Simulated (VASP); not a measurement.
Write the native input for VASP 6.6.1 that does the following.

| Quantity | Value |
| --- | --- |
| Task | single point |
| Functional | LDA |
| Potentials or basis | VASP PAW LDA potentials, release 64 (Fe) |
| Cutoff | 520 eV |
| k mesh | 10 × 10 × 10 |
| Occupations | fermi-dirac, width 0.1 eV |
| Spin | no spin polarisation |
| Dipole correction | no |
| Further INCAR settings | ALGO = Normal; EDIFF = 1e-06; NBANDS = 10 |

The structure of Fe lies in POSCAR:

```
Fe
1.0
   -1.3498227879      1.3498227879      1.3498227879
    1.3498227879     -1.3498227879      1.3498227879
    1.3498227879      1.3498227879     -1.3498227879
Fe
1
Direct
    0.0000000000      0.0000000000      0.0000000000
```

The input as run:

INCAR

```
ALGO = Normal
EDIFF = 1E-6
ENCUT = 520
GGA = CA
ISIF = 2
ISMEAR = -1
LASPH = True
LCHARG = True
LELF = True
LREAL = False
LVHAR = True
LWAVE = False
NBANDS = 10
NELM = 100
PREC = Accurate
SIGMA = 0.1
```

KPOINTS

```
k-points
0
Gamma
  10 10 10
```

Potentials or basis: VASP PAW LDA potentials, release 64 (Fe).

The run is started by

```console
$ cat potpaw_LDA.64/Fe/POTCAR > POTCAR
$ mpirun -np 1 vasp_std > vasp.out
```

Results of the run:

The pressure is -0.1 GPa and the band gap on the k mesh is zero (band 4 reaches 8.51 eV, above the bottom of band 5 at 6.41 eV).

Caveat: the run has no spin polarisation.

Wall time 4 s on 1 thread of AMD EPYC 7R13 Processor (Zen 3), on a shared host, peak memory 0.08 GiB.
